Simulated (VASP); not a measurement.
# HfB5C2 (P4mm) in VASP: a series of runs

Runs on HfB5C2. Level: PBE. Tasks: single point.

Everything below comes from runs of VASP 6.6.1. Logs are shortened: lines on timing, memory, paths and dates and some standing lists are left out, and cuts for length are marked.

### 1 The cell of the first run

The structure is tetragonal, space group P4mm (No. 99). Conventional cell: a = 3.984 Å, b = 3.984 Å, c = 5.414 Å, α = 90.00°, β = 90.00°, γ = 90.00°. Within 3.0 Å of Hf (site symmetry 4mm) lie 5 C at 2.24 to 2.86 Å and 4 B at 2.49 Å. Within 2.1 Å of B (site symmetry m) lie 3 B at 1.54 to 1.72 Å and 1 C at 1.57 Å. B (site symmetry 4mm) has 1 C at 1.45 Å within 1.9 Å. Within 2.1 Å of C (site symmetry 4mm) lie 4 B at 1.57 Å. C (site symmetry 4mm) has 1 B at 1.45 Å within 1.9 Å.

The cell was generated, and may not be a known phase.

### 2 Single point, PBE

Input file INCAR:

```
SYSTEM = HfB5C2
  ALGO = Normal
  EDIFF = 1E-6
  ENCUT = 600
  GGA = PE
  GGA_COMPAT = .False.
  ISIF = 2
  ISMEAR = 0
  LASPH = .True.
  LCHARG = .True.
  LELF = .True.
  LREAL = .False.
  LVHAR = .True.
  LWAVE = .False.
  NBANDS = 26
  NELM = 120
  PREC = Accurate
  SIGMA = 0.2
```

Input file KPOINTS:

```
k-points
0
Gamma
  5 5 2
  0 0 0
```

Input file POSCAR:

```
HfB5C2
1.0
    3.9839701855      0.0000000000      0.0000000000
    0.0000000000      3.9839701855      0.0000000000
    0.0000000000      0.0000000000      5.4136336811
Hf B C
1 5 2
Direct
    0.0000000000      0.0000000000      0.7688733562
    0.3061065109      0.0000000000      0.1708614920
    0.6938934891      0.0000000000      0.1708614920
    0.0000000000      0.3061065109      0.1708614920
    0.0000000000      0.6938934891      0.1708614920
    0.5000000000      0.5000000000      0.4098283011
    0.0000000000      0.0000000000      0.3548908127
    0.5000000000      0.5000000000      0.6773077821
```

Potentials or basis: VASP PAW PBE potentials, release 64 (Hf_pv, B, C).

Launch:

```bash
cat potpaw_PBE.64/Hf_pv/POTCAR potpaw_PBE.64/B/POTCAR potpaw_PBE.64/C/POTCAR > POTCAR
mpirun -np 1 vasp_std > vasp.out
```

OUTCAR:

```text
SYSTEM = HfB5C2
   EDIFF = 1E-6
   ENCUT = 600
   GGA = PE
   ISIF = 2
   ISMEAR = 0
   LASPH = .True.
   LREAL = .False.
   NELM = 120
   PREC = Accurate

 ion  position               nearest neighbor table
   1  0.000  0.000  0.769-   7 2.24   3 2.49   4 2.49   5 2.49   2 2.49   8 2.86   8 2.86   8 2.86
                             8 2.86
   2  0.306  0.000  0.171-   3 1.54   7 1.57   5 1.72   4 1.72   1 2.49
   3  0.694  0.000  0.171-   2 1.54   7 1.57   5 1.72   4 1.72   1 2.49
   4  0.000  0.306  0.171-   5 1.54   7 1.57   2 1.72   3 1.72   1 2.49
   5  0.000  0.694  0.171-   4 1.54   7 1.57   2 1.72   3 1.72   1 2.49
   6  0.500  0.500  0.410-   8 1.45
   7  0.000  0.000  0.355-   2 1.57   3 1.57   4 1.57   5 1.57   1 2.24
   8  0.500  0.500  0.677-   6 1.45   1 2.86   1 2.86   1 2.86   1 2.86

  LATTYP: Found a simple tetragonal cell.
 ALAT       =     3.9839701855
 C/A-ratio  =     1.3588539645

  Lattice vectors:

 A1 = (   3.9839701855,   0.0000000000,   0.0000000000)
 A2 = (   0.0000000000,   3.9839701855,   0.0000000000)
 A3 = (   0.0000000000,   0.0000000000,   5.4136336811)

Analysis of symmetry for initial positions (statically):
=====================================================================
 Subroutine PRICEL returns:
 Original cell was already a primitive cell.

 Routine SETGRP: Setting up the symmetry group for a
 simple tetragonal supercell.

 Subroutine GETGRP returns: Found  8 space group operations
 (whereof  8 operations were pure point group operations)
 out of a pool of 16 trial point group operations.

The static configuration has the point symmetry C_4v.

Analysis of symmetry for dynamics (positions and initial velocities):
=====================================================================
 Subroutine PRICEL returns:
 Original cell was already a primitive cell.

 Routine SETGRP: Setting up the symmetry group for a
 simple tetragonal supercell.

 Subroutine GETGRP returns: Found  8 space group operations
 (whereof  8 operations were pure point group operations)
 out of a pool of 16 trial point group operations.

The dynamic configuration has the point symmetry C_4v.

 Subroutine INISYM returns: Found  8 space group operations
 (whereof  8 operations are pure point group operations),
 and found     1 'primitive' translations

----------------------------------------------------------------------------------------

                                     Primitive cell

  volume of cell :      85.9253

  direct lattice vectors                    reciprocal lattice vectors
     3.983970186  0.000000000  0.000000000     0.251005894  0.000000000  0.000000000
     0.000000000  3.983970186  0.000000000     0.000000000  0.251005894  0.000000000
     0.000000000  0.000000000  5.413633681     0.000000000  0.000000000  0.184718815

  length of vectors
     3.983970186  3.983970186  5.413633681     0.251005894  0.251005894  0.184718815

  position of ions in fractional coordinates (direct lattice)
     0.000000000  0.000000000  0.768873356
     0.306106511  0.000000000  0.170861492
     0.693893489  0.000000000  0.170861492
     0.000000000  0.306106511  0.170861492
     0.000000000  0.693893489  0.170861492
     0.500000000  0.500000000  0.409828301
     0.000000000  0.000000000  0.354890813
     0.500000000  0.500000000  0.677307782

  ion indices of the primitive-cell ions
   primitive index   ion index
                 1           1
                 2           2
                 3           3
                 4           4
                 5           5
                 6           6
                 7           7
                 8           8

----------------------------------------------------------------------------------------

 KPOINTS: k-points

Automatic generation of k-mesh.
 Grid dimensions read from file:
 generate k-points for:    5    5    2

 Generating k-lattice:

  Cartesian coordinates                     Fractional coordinates (reciprocal lattice)
     0.050201179  0.000000000  0.000000000     0.200000000  0.000000000  0.000000000
     0.000000000  0.050201179  0.000000000     0.000000000  0.200000000  0.000000000
     0.000000000  0.000000000  0.092359408     0.000000000  0.000000000  0.500000000

  Length of vectors
     0.050201179  0.050201179  0.092359408

  Shift w.r.t. Gamma in fractional coordinates (k-lattice)
     0.000000000  0.000000000  0.000000000

 Subroutine IBZKPT returns following result:
 ===========================================

 Found     12 irreducible k-points:

 Following reciprocal coordinates:
            Coordinates               Weight
  0.000000  0.000000  0.000000      1.000000
  0.200000  0.000000  0.000000      4.000000
  0.400000  0.000000  0.000000      4.000000
  0.200000  0.200000  0.000000      4.000000
  0.400000  0.200000  0.000000      8.000000
  0.400000  0.400000  0.000000      4.000000
  0.000000  0.000000  0.500000      1.000000
  0.200000  0.000000  0.500000      4.000000
  0.400000  0.000000  0.500000      4.000000
  0.200000  0.200000  0.500000      4.000000
  0.400000  0.200000  0.500000      8.000000
  0.400000  0.400000  0.500000      4.000000
   k-points           NKPTS =     12   k-points in BZ     NKDIM =     12   number of bands    NBANDS=     26
   number of dos      NEDOS =    301   number of ions     NIONS =      8
   total plane-waves  NPLWV =  49152
   dimension x,y,z NGX =    32 NGY =   32 NGZ =   48
   dimension x,y,z NGXF=    64 NGYF=   64 NGZF=   96
   ions per type =               1   5   2
   NGX,Y,Z   is equivalent  to a cutoff of  13.35, 13.35, 14.74 a.u.
   NGXF,Y,Z  is equivalent  to a cutoff of  26.71, 26.71, 29.48 a.u.
 SYSTEM =  HfB5C2
   PREC   = accura    normal or accurate (medium, high low for compatibility)
   ISTART =      0    job   : 0-new  1-cont  2-samecut
   ICHARG =      2    charge: 1-file 2-atom 10-const
   ISPIN  =      1    spin polarized calculation?
   LNONCOLLINEAR =      F non collinear calculations
   LSORBIT =      F    spin-orbit coupling
   LASPH  =      T    aspherical Exc in radial PAW
   ENCUT  =  600.0 eV  44.10 Ry    6.64 a.u.   7.96  7.96 10.81*2*pi/ulx,y,z
   NELM   =    120;   NELMIN=  2; NELMDL= -5     # of ELM steps
   EDIFF  = 0.1E-05   stopping-criterion for ELM
   LREAL  =      F    real-space projection
   EDIFFG = 0.1E-04   stopping-criterion for IOM
   NSW    =      0    number of steps for IOM
   IBRION =     -1    ionic relax: 0-MD 1-quasi-New 2-CG
   NFREE  =      0    steps in history (QN), initial steepest desc. (CG)
   ISIF   =      2    stress and relaxation
   ISYM   =      2    0-nonsym 1-usesym 2-fastsym
   POTIM  = 0.5000    time-step for ionic-motion
   TEBEG  =    0.0;   TEEND  =   0.0 temperature during run
   PSTRESS=    0.0 pullay stress
   NELECT =      33.0000    total number of electrons
   NUPDOWN=      -1.0000    fix difference up-down
   EMIN   =  10.00;   EMAX   =-10.00  energy-range for DOS
   EFERMI =   0.00;   METHOD = LEGACY
   ISMEAR =     0;   SIGMA  =   0.20  broadening in eV -4-tet -1-fermi 0-gaus
   EFERMI_NEDOS =   21; number of points for ismear=-14 and -15
   IALGO  =     38    algorithm
   IMIX   =      4    mixing-type and parameters
     AMIX     =   0.40;   BMIX     =  1.00
     AMIX_MAG =   1.60;   BMIX_MAG =  1.00
  volume/ion in A,a.u.               =      10.74        72.48
  Fermi-wavevector in a.u.,A,eV,Ry     =   1.189979  2.248733 19.266516  1.416049
  Thomas-Fermi vector in A             =   2.326074
   LORBIT       =      0    0 simple, 1 ext, 2 COOP (PROOUT), +10 PAW based schemes
   GGA     = PE    functional components
   LHFCALC =     F    Hartree Fock is set to
   AEXX    =    0.0000 exact exchange contribution
   IVDW    =     0    specifies the selected vdW correction
   LEPSILON=     F    determine dielectric tensor
   LRPA    =     F    only Hartree local field effects (RPA)
 non-spin polarized calculation
 Gauss-broadening in eV      SIGMA  =   0.20
  energy-cutoff  :      600.00
  volume of cell :       85.93
 maximum number of plane-waves:      2888
 NGX is ok and might be reduce to    32

 number of electron      32.9999998 magnetization

 Free energy of the ion-electron system (eV)
  ---------------------------------------------------
  ext. energy  EPLUGINS =         0.00000000
  ---------------------------------------------------
  free energy    TOTEN  =       -54.60299541 eV

  energy without entropy =      -54.56513288  energy(sigma->0) =      -54.58406414

 E-fermi :   3.7317     XC(G=0): -10.7368

 val. band max:        3.6478082142   @ k =   0.0000   0.0000   0.5000
 cond. band min:       3.7792382241   @ k =   0.4000   0.0000   0.5000
 fundamental gap:      0.1314300099
 Fermi energy:         3.7317162911

 k-point     1 :       0.0000    0.0000    0.0000
  band No.  band energies     occupation
      1     -27.1683      2.00000
      2     -27.1683      2.00000
      3     -27.0043      2.00000
      4     -12.7629      2.00000
      5      -6.8726      2.00000
      6      -4.1394      2.00000
[... 18 lines left out ...]
     25       9.4757      0.00000
     26       9.4757      0.00000

 k-point     2 :       0.2000    0.0000    0.0000
  band No.  band energies     occupation
      1     -27.1800      2.00000
      2     -27.1672      2.00000
      3     -27.0030      2.00000
      4     -12.6708      2.00000
      5      -6.9681      2.00000
      6      -4.9869      2.00000
[... 18 lines left out ...]
     25       9.4727      0.00000
[... 260 lines left out ...]
     25      10.0499      0.00000
     26      11.0851      0.00000

 k-point    12 :       0.4000    0.4000    0.5000
  band No.  band energies     occupation
      1     -27.1953      2.00000
      2     -27.1951      2.00000
      3     -27.0010      2.00000
      4     -12.1496      2.00000
      5      -6.6330      2.00000
      6      -5.7120      2.00000
[... 18 lines left out ...]
     25       9.4132      0.00000
     26      11.6570      0.00000

------------------------ aborting loop because EDIFF is reached ----------------------------------------

  FORCE on cell =-STRESS in cart. coord.  units (eV):
  Direction    XX          YY          ZZ          XY          YZ          ZX
  --------------------------------------------------------------------------------------
  -------------------------------------------------------------------------------------
  Total        0.0270599      0.0270599     -0.2504460      0.0000000      0.0000000      0.0000000
  in kB        0.5045643      0.5045643     -4.6698579      0.0000000      0.0000000      0.0000000
  external PRESSURE =      -1.2202431 kB  Pullay stress =       0.0000000 kB

 VOLUME and BASIS-vectors are now :
 -----------------------------------------------------------------------------
  energy-cutoff  :      600.00
  volume of cell :       85.93
      direct lattice vectors                 reciprocal lattice vectors
     3.983970186  0.000000000  0.000000000     0.251005894  0.000000000  0.000000000
     0.000000000  3.983970186  0.000000000     0.000000000  0.251005894  0.000000000
     0.000000000  0.000000000  5.413633681     0.000000000  0.000000000  0.184718815

 POSITION                                       TOTAL-FORCE (eV/Angst)
 -----------------------------------------------------------------------------------
      0.00000      0.00000      4.16240         0.000000      0.000000      0.010430
      1.21952      0.00000      0.92498         0.073684     -0.000000     -0.026356
      2.76445      0.00000      0.92498        -0.073684      0.000000     -0.026356
      0.00000      1.21952      0.92498         0.000000      0.073684     -0.026356
      0.00000      2.76445      0.92498        -0.000000     -0.073684     -0.026356
      1.99199      1.99199      2.21866         0.000000      0.000000     -0.019371
      0.00000      0.00000      1.92125         0.000000      0.000000      0.055184
      1.99199      1.99199      3.66670         0.000000     -0.000000      0.059182
 -----------------------------------------------------------------------------------
    total drift:                                0.000000     -0.000000      0.000154

  FREE ENERGIE OF THE ION-ELECTRON SYSTEM (eV)
  ---------------------------------------------------
  free  energy   TOTEN  =       -54.6029954096 eV

  energy  without entropy=      -54.5651328754  energy(sigma->0) =      -54.58406414
```

Run time: 69 s. Hardware: 1 thread of Intel Xeon 8481C, shared host; peak memory 0.22 GiB.

Results:

- Free energy: -54.6030 eV
- Pressure: -0.1 GPa
- Largest force: 0.078 eV/Å
- Band gap on the k mesh: zero (an odd number of electrons rules out a gap without spin polarisation)

Forces in eV/Å, atoms in the order of the input:
```
Hf   0.000  0.000  0.010
B    0.074  0.000 -0.026
B   -0.074  0.000 -0.026
B    0.000  0.074 -0.026
B    0.000 -0.074 -0.026
B    0.000  0.000 -0.019
C    0.000  0.000  0.055
C    0.000  0.000  0.059
```

Levels at points of the mesh, in eV from the Fermi level:
```csv
k point,band 12,band 13,band 14,band 15,band 16,band 17,band 18,band 19,band 20,band 21
"(0.00, 0.00, 0.00)",-1.89,-1.37,-1.37,-0.49,-0.49,0.07,0.60,1.49,2.87,3.24
"(0.00, 0.00, 0.50)",-1.39,-0.86,-0.86,-0.17,-0.08,-0.08,0.16,1.90,2.31,2.31
```

Caveat: the k points lie up to 0.58 Å⁻¹ apart, too coarse for converged energies and pressures of a metal; spin-orbit coupling is left out, which moves the levels of the heavy elements; an odd number of electrons without spin polarisation forces a metal; a magnetic or distorted state may lie lower.

### 3 Single point, PBE

This run uses another cell than the first one, of 8.06 Å³/atom.

Input file INCAR:

```
SYSTEM = HfB5C2
ALGO = Normal
EDIFF = 1E-6
ENCUT = 600
GGA = PE
GGA_COMPAT = .False.
ISIF = 2
ISMEAR = 0
LASPH = .True.
LCHARG = .False.
LREAL = .False.
LWAVE = .False.
NBANDS = 26
NELM = 120
PREC = Accurate
SIGMA = 0.1
```

Input file KPOINTS:

```
k-points
0
Gamma
  6 6 2
  0 0 0
```

Input file POSCAR:

```
HfB5C2
1.0
    2.8777331670      0.0000000000      0.0000000000
    0.0000000000      2.8777331670      0.0000000000
    0.0000000000      0.0000000000      7.7833411906
Hf B C
1 5 2
Direct
    0.5000000000      0.5000000000      0.6763303966
    0.0000000000      0.0000000000      0.8528906734
    0.5000000000      0.0000000000      0.4099463555
    0.0000000000      0.5000000000      0.4099463555
    0.5000000000      0.0000000000      0.9846965761
    0.0000000000      0.5000000000      0.9846965761
    0.5000000000      0.5000000000      0.1006766023
    0.5000000000      0.5000000000      0.2933386244
```

Potentials or basis: VASP PAW PBE potentials, release 64 (Hf_pv, B, C).

Launch:

```bash
cat potpaw_PBE.64/Hf_pv/POTCAR potpaw_PBE.64/B/POTCAR potpaw_PBE.64/C/POTCAR > POTCAR
mpirun -np 1 vasp_std > vasp.out
```

It took 26 s on 1 thread of Intel Xeon 8481C, shared host; peak memory 0.2 GiB.

Results (log left out):

| Item | Value |
| --- | --- |
| Free energy | -60.1174 eV |
| Pressure | -0.3 GPa |
| Largest force | 0.036 eV/Å |
| Band gap on the k mesh | zero (an odd number of electrons rules out a gap without spin polarisation) |

Forces in eV/Å, atoms in the order of the input:
```
Hf   0.000  0.000  0.018
B    0.000  0.000 -0.027
B    0.000  0.000  0.007
B    0.000  0.000  0.007
B    0.000  0.000 -0.007
B    0.000  0.000 -0.007
C    0.000  0.000 -0.025
C    0.000  0.000  0.036
```

Stress tensor (GPa, compression positive):
```
-0.26  0.00  0.00
 0.00 -0.26  0.00
 0.00  0.00 -0.48
```

Levels at points of the mesh, in eV from the Fermi level:
| k point | band 14 | band 15 | band 16 | band 17 | band 18 | band 19 | band 20 | band 21 |
| --- | --- | --- | --- | --- | --- | --- | --- | --- |
| (0.00, 0.00, 0.00) | -2.28 | 0.18 | 0.18 | 0.24 | 2.24 | 2.89 | 2.89 | 3.04 |
| (0.50, 0.00, 0.00) | -3.01 | -1.99 | -1.71 | -0.20 | 2.10 | 3.14 | 3.40 | 3.66 |
| (0.50, 0.50, 0.00) | -5.42 | -4.84 | -2.53 | -2.53 | 1.25 | 2.99 | 3.93 | 5.00 |
| (0.00, 0.00, 0.50) | -2.28 | -0.27 | -0.27 | 0.38 | 2.12 | 2.26 | 3.24 | 4.22 |
| (0.50, 0.00, 0.50) | -2.10 | -1.98 | -1.96 | -0.82 | 2.00 | 2.86 | 3.42 | 3.56 |
| (0.50, 0.50, 0.50) | -5.96 | -4.70 | -1.91 | -1.91 | -0.07 | 2.97 | 3.98 | 3.98 |

Caveat: the k points lie up to 0.40 Å⁻¹ apart, too coarse for converged energies and pressures of a metal; spin-orbit coupling is left out, which moves the levels of the heavy elements; an odd number of electrons without spin polarisation forces a metal; a magnetic or distorted state may lie lower.

The gap in the log of VASP goes by the Fermi energy; the results here count the filled bands.